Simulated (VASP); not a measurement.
# ZnO (P6_3mc) in VASP: single point with r2SCAN

Aim: the single point of ZnO with r2SCAN.

Everything below comes from runs of VASP 6.6.1. Logs are shortened: lines on timing, memory, paths and dates and some standing lists are left out, and cuts for length are marked.

## 1. The cell of the first run

The structure is hexagonal, space group P6_3mc (No. 186). Conventional cell: a = 3.107 Å, b = 3.107 Å, c = 5.413 Å, α = 90.00°, β = 90.00°, γ = 120.00°. Within 2.6 Å of Zn (site symmetry 3m) lie 4 O at 1.95 Å. O (site symmetry 3m) has 4 Zn at 1.95 Å within 2.6 Å.

## 2. Single point, r2SCAN

Input file POSCAR:

```
ZnO
1.0
    3.1066653462      0.0000000000      0.0000000000
   -1.5533326731      2.6904511108      0.0000000000
    0.0000000000      0.0000000000      5.4132338980
Zn O
2 2
Direct
    0.3333333333      0.6666666667      0.0112839937
    0.6666666667      0.3333333333      0.5112839937
    0.3333333333      0.6666666667      0.3708160063
    0.6666666667      0.3333333333      0.8708160063
```

Input file INCAR.step1:

```
PREC = Accurate ; ENCUT = 1480
ISMEAR = 0 ; SIGMA = 0.02
LREAL = False ; LASPH = True
NELM = 120 ; NBANDS = 26
GGA = PE ; ALGO = Normal
EDIFF = 1E-5 ; LWAVE = True
LCHARG = False ; GGA_COMPAT = False
```

Input file INCAR.step2:

```
PREC = Accurate ; ENCUT = 1480
EDIFF = 1E-6 ; ISMEAR = 0
SIGMA = 0.02 ; LREAL = False
LASPH = True ; NELM = 120
ALGO = Normal ; ISIF = 2
LWAVE = False ; LCHARG = True
METAGGA = R2SCAN ; LMIXTAU = True
LELF = True ; LVHAR = True
NBANDS = 26 ; ISTART = 1
GGA_COMPAT = False
```

Input file KPOINTS:

```
regular mesh
0
Gamma
  9 9 5
```

Potentials or basis: VASP PAW PBE potentials, release 64 (Zn, O_h).

Launch:

```
> cat potpaw_PBE.64/Zn/POTCAR potpaw_PBE.64/O_h/POTCAR > POTCAR
> cp INCAR.step1 INCAR
> mpirun -np 1 vasp_std > vasp.out
> cp INCAR.step2 INCAR
> mpirun -np 1 vasp_std > vasp.out
```

OUTCAR:

```text
PREC = Accurate
   ENCUT = 1480
   EDIFF = 1E-6
   ISMEAR = 0
   LREAL = False
   LASPH = True
   NELM = 120
   ISIF = 2
   METAGGA = R2SCAN
   ISTART = 1

 ion  position               nearest neighbor table
   1  0.333  0.667  0.011-   3 1.95   4 1.95   4 1.95   4 1.95
   2  0.667  0.333  0.511-   4 1.95   3 1.95   3 1.95   3 1.95
   3  0.333  0.667  0.371-   1 1.95   2 1.95   2 1.95   2 1.95
   4  0.667  0.333  0.871-   2 1.95   1 1.95   1 1.95   1 1.95

  LATTYP: Found a hexagonal cell.
 ALAT       =     3.1066653462
 C/A-ratio  =     1.7424580039

  Lattice vectors:

 A1 = (   3.1066653462,   0.0000000000,   0.0000000000)
 A2 = (  -1.5533326731,   2.6904511108,   0.0000000000)
 A3 = (   0.0000000000,   0.0000000000,   5.4132338980)

Analysis of symmetry for initial positions (statically):
=====================================================================
 Subroutine PRICEL returns:
 Original cell was already a primitive cell.

 Routine SETGRP: Setting up the symmetry group for a
 hexagonal supercell.

 Subroutine GETGRP returns: Found 12 space group operations
 (whereof  6 operations were pure point group operations)
 out of a pool of 24 trial point group operations.

The static configuration has the point symmetry C_3v.
 The point group associated with its full space group is C_6v.

Analysis of symmetry for dynamics (positions and initial velocities):
=====================================================================
 Subroutine PRICEL returns:
 Original cell was already a primitive cell.

 Routine SETGRP: Setting up the symmetry group for a
 hexagonal supercell.

 Subroutine GETGRP returns: Found 12 space group operations
 (whereof  6 operations were pure point group operations)
 out of a pool of 24 trial point group operations.

The dynamic configuration has the point symmetry C_3v.
 The point group associated with its full space group is C_6v.

 Subroutine INISYM returns: Found 12 space group operations
 (whereof  6 operations are pure point group operations),
 and found     1 'primitive' translations

----------------------------------------------------------------------------------------

                                     Primitive cell

  volume of cell :      45.2456

  direct lattice vectors                    reciprocal lattice vectors
     3.106665346  0.000000000  0.000000000     0.321888549  0.185842440  0.000000000
    -1.553332673  2.690451111  0.000000000     0.000000000  0.371684881  0.000000000
     0.000000000  0.000000000  5.413233898     0.000000000  0.000000000  0.184732457

  length of vectors
     3.106665346  3.106665346  5.413233898     0.371684881  0.371684881  0.184732457

  position of ions in fractional coordinates (direct lattice)
     0.333333333  0.666666667  0.011283994
     0.666666667  0.333333333  0.511283994
     0.333333333  0.666666667  0.370816006
     0.666666667  0.333333333  0.870816006

  ion indices of the primitive-cell ions
   primitive index   ion index
                 1           1
                 2           2
                 3           3
                 4           4

----------------------------------------------------------------------------------------

 KPOINTS: regular mesh

Automatic generation of k-mesh.
 Grid dimensions read from file:
 generate k-points for:    9    9    5

 Generating k-lattice:

  Cartesian coordinates                     Fractional coordinates (reciprocal lattice)
     0.035765394  0.020649160  0.000000000     0.111111111  0.000000000  0.000000000
     0.000000000  0.041298320  0.000000000     0.000000000  0.111111111  0.000000000
     0.000000000  0.000000000  0.036946491     0.000000000  0.000000000  0.200000000

  Length of vectors
     0.041298320  0.041298320  0.036946491

  Shift w.r.t. Gamma in fractional coordinates (k-lattice)
     0.000000000  0.000000000  0.000000000

 Subroutine IBZKPT returns following result:
 ===========================================

 Found     36 irreducible k-points:

 Following reciprocal coordinates:
            Coordinates               Weight
  0.000000  0.000000  0.000000      1.000000
  0.111111  0.000000  0.000000      6.000000
  0.222222  0.000000  0.000000      6.000000
  0.333333 -0.000000  0.000000      6.000000
  0.444444  0.000000  0.000000      6.000000
  0.111111  0.111111  0.000000      6.000000
[... 16 lines left out ...]
  0.333333  0.222222  0.200000     24.000000
  0.333333  0.333333  0.200000      4.000000
 [... further k-points ...]
   k-points           NKPTS =     36   k-points in BZ     NKDIM =     36   number of bands    NBANDS=     26
   number of dos      NEDOS =    301   number of ions     NIONS =      4
   total plane-waves  NPLWV = 112000
   dimension x,y,z NGX =    40 NGY =   40 NGZ =   70
   dimension x,y,z NGXF=    80 NGYF=   80 NGZF=  140
   ions per type =               2   2
   NGX,Y,Z   is equivalent  to a cutoff of  21.41, 21.41, 21.50 a.u.
   NGXF,Y,Z  is equivalent  to a cutoff of  42.81, 42.81, 43.00 a.u.
 SYSTEM =  unknown system
   PREC   = accura    normal or accurate (medium, high low for compatibility)
   ISTART =      1    job   : 0-new  1-cont  2-samecut
   ICHARG =      0    charge: 1-file 2-atom 10-const
   ISPIN  =      1    spin polarized calculation?
   LNONCOLLINEAR =      F non collinear calculations
   LSORBIT =      F    spin-orbit coupling
   LASPH  =      T    aspherical Exc in radial PAW
   ENCUT  = 1480.0 eV 108.78 Ry   10.43 a.u.   9.74  9.74 16.98*2*pi/ulx,y,z
   NELM   =    120;   NELMIN=  2; NELMDL=  0     # of ELM steps
   EDIFF  = 0.1E-05   stopping-criterion for ELM
   LREAL  =      F    real-space projection
   EDIFFG = 0.1E-04   stopping-criterion for IOM
   NSW    =      0    number of steps for IOM
   IBRION =     -1    ionic relax: 0-MD 1-quasi-New 2-CG
   NFREE  =      0    steps in history (QN), initial steepest desc. (CG)
   ISIF   =      2    stress and relaxation
   ISYM   =      2    0-nonsym 1-usesym 2-fastsym
   POTIM  = 0.5000    time-step for ionic-motion
   TEBEG  =    0.0;   TEEND  =   0.0 temperature during run
   PSTRESS=    0.0 pullay stress
   NELECT =      36.0000    total number of electrons
   NUPDOWN=      -1.0000    fix difference up-down
   EMIN   =  10.00;   EMAX   =-10.00  energy-range for DOS
   EFERMI =   0.00;   METHOD = LEGACY
   ISMEAR =     0;   SIGMA  =   0.02  broadening in eV -4-tet -1-fermi 0-gaus
   EFERMI_NEDOS =   21; number of points for ismear=-14 and -15
   IALGO  =     38    algorithm
   IMIX   =      4    mixing-type and parameters
     AMIX     =   0.40;   BMIX     =  1.00
     AMIX_MAG =   1.60;   BMIX_MAG =  1.00
  volume/ion in A,a.u.               =      11.31        76.33
  Fermi-wavevector in a.u.,A,eV,Ry     =   1.516993  2.866701 31.310644  2.301267
  Thomas-Fermi vector in A             =   2.626308
   LORBIT       =      0    0 simple, 1 ext, 2 COOP (PROOUT), +10 PAW based schemes
   METAGGA = R2SCAN    functional components
   LHFCALC =     F    Hartree Fock is set to
   AEXX    =    0.0000 exact exchange contribution
   IVDW    =     0    specifies the selected vdW correction
   LEPSILON=     F    determine dielectric tensor
   LRPA    =     F    only Hartree local field effects (RPA)
 non-spin polarized calculation
 Gauss-broadening in eV      SIGMA  =   0.02
  energy-cutoff  :     1480.00
  volume of cell :       45.25
 maximum number of plane-waves:      5868
 NGX is ok and might be reduce to    40

 number of electron      36.0000001 magnetization

 Free energy of the ion-electron system (eV)
  ---------------------------------------------------
  ext. energy  EPLUGINS =         0.00000000
  ---------------------------------------------------
  free energy    TOTEN  =       -36.22835153 eV

  energy without entropy =      -36.22835153  energy(sigma->0) =      -36.22835153

 E-fermi :   1.8316     XC(G=0): -11.9751

 val. band max:        1.6814376966   @ k =   0.0000   0.0000   0.0000
 cond. band min:       2.8550511760   @ k =   0.0000   0.0000   0.0000
 fundamental gap:      1.1736134794
 Fermi energy:         1.8315554560

 k-point     1 :       0.0000    0.0000    0.0000
  band No.  band energies     occupation
      1     -17.8259      2.00000
      2     -17.1643      2.00000
      3      -4.7513      2.00000
      4      -4.6045      2.00000
      5      -4.3404      2.00000
      6      -4.3404      2.00000
[... 18 lines left out ...]
     25      17.8002      0.00000
     26      17.8002      0.00000

 k-point     2 :       0.1111    0.0000    0.0000
  band No.  band energies     occupation
      1     -17.7488      2.00000
      2     -17.1224      2.00000
      3      -4.6234      2.00000
      4      -4.5539      2.00000
      5      -4.4129      2.00000
      6      -4.3067      2.00000
[... 18 lines left out ...]
     25      16.6890      0.00000
     26      17.8135      0.00000

 k-point     3 :       0.2222    0.0000    0.0000
  band No.  band energies     occupation
      1     -17.5442      2.00000
      2     -17.0188      2.00000
      3      -4.6688      2.00000
      4      -4.4467      2.00000
      5      -4.2396      2.00000
      6      -4.2339      2.00000
[... 18 lines left out ...]
     25      16.5507      0.00000
     26      16.9634      0.00000

 k-point     4 :       0.3333   -0.0000    0.0000
  band No.  band energies     occupation
      1     -17.2874      2.00000
      2     -16.9116      2.00000
      3      -4.7906      2.00000
      4      -4.4287      2.00000
      5      -4.1789      2.00000
      6      -4.0167      2.00000
[... 18 lines left out ...]
     25      16.0767      0.00000
     26      17.4244      0.00000
[... 496 lines left out ...]
      1     -17.1365      2.00000
      2     -16.9000      2.00000
      3      -4.6096      2.00000
      4      -4.5712      2.00000
      5      -4.1414      2.00000
      6      -4.0627      2.00000
[... 18 lines left out ...]
     25      14.7208      0.00000
     26      18.2646      0.00000

 k-point    23 :       0.3333    0.2222    0.2000
  band No.  band energies     occupation
      1     -16.9816      2.00000
      2     -16.8657      2.00000
      3      -4.6060      2.00000
      4      -4.3693      2.00000
      5      -4.1639      2.00000
      6      -3.9430      2.00000
[... 18 lines left out ...]
     25      15.7005      0.00000
     26      17.3529      0.00000

 k-point    24 :       0.3333    0.3333    0.2000
  band No.  band energies     occupation
      1     -16.8914      2.00000
      2     -16.8914      2.00000
      3      -4.5754      2.00000
      4      -4.1762      2.00000
      5      -4.1762      2.00000
      6      -3.9460      2.00000
[... 18 lines left out ...]
     25      16.2513      0.00000
     26      17.6960      0.00000

 [... further k-points ...]

------------------------ aborting loop because EDIFF is reached ----------------------------------------

  FORCE on cell =-STRESS in cart. coord.  units (eV):
  Direction    XX          YY          ZZ          XY          YZ          ZX
  --------------------------------------------------------------------------------------
  -------------------------------------------------------------------------------------
  Total        2.9468800      2.9468800      0.3192468      0.0000000      0.0000000      0.0000000
  in kB      104.3510103    104.3510103     11.3047449      0.0000000      0.0000000      0.0000000
  external PRESSURE =      73.3355885 kB  Pullay stress =       0.0000000 kB

 VOLUME and BASIS-vectors are now :
 -----------------------------------------------------------------------------
  energy-cutoff  :     1480.00
  volume of cell :       45.25
      direct lattice vectors                 reciprocal lattice vectors
     3.106665346  0.000000000  0.000000000     0.321888549  0.185842440  0.000000000
    -1.553332673  2.690451111  0.000000000     0.000000000  0.371684881  0.000000000
     0.000000000  0.000000000  5.413233898     0.000000000  0.000000000  0.184732457

 POSITION                                       TOTAL-FORCE (eV/Angst)
 -----------------------------------------------------------------------------------
     -0.00000      1.79363      0.06108        -0.000000      0.000000      0.015363
      1.55333      0.89682      2.76770         0.000000      0.000000      0.015363
     -0.00000      1.79363      2.00731         0.000000      0.000000     -0.015363
      1.55333      0.89682      4.71393        -0.000000     -0.000000     -0.015363
 -----------------------------------------------------------------------------------
    total drift:                               -0.000000      0.000000      0.004869

  FREE ENERGIE OF THE ION-ELECTRON SYSTEM (eV)
  ---------------------------------------------------
  free  energy   TOTEN  =       -36.2283515316 eV

  energy  without entropy=      -36.2283515316  energy(sigma->0) =      -36.22835153
```

Run time: 8.2 min. Hardware: 1 thread of Intel Xeon 6975P-C (Granite Rapids), shared host; peak memory 0.47 GiB.

Results:

```
Free energy            : -36.2284 eV
Pressure               : 7.3 GPa
Largest force          : 0.015 eV/Å
Band gap on the k mesh : 1.17 eV
```

Forces in eV/Å, atoms in the order of the input:
```
Zn   0.000  0.000  0.015
Zn   0.000  0.000  0.015
O    0.000  0.000 -0.015
O    0.000  0.000 -0.015
```

Stress tensor (GPa, compression positive):
```
10.44  0.00  0.00
 0.00 10.44  0.00
 0.00  0.00  1.13
```

Caveat: the stress differs along the axes, from 1 to 10 GPa; the PAW data sets were made with another functional, which shifts forces and pressure a little.
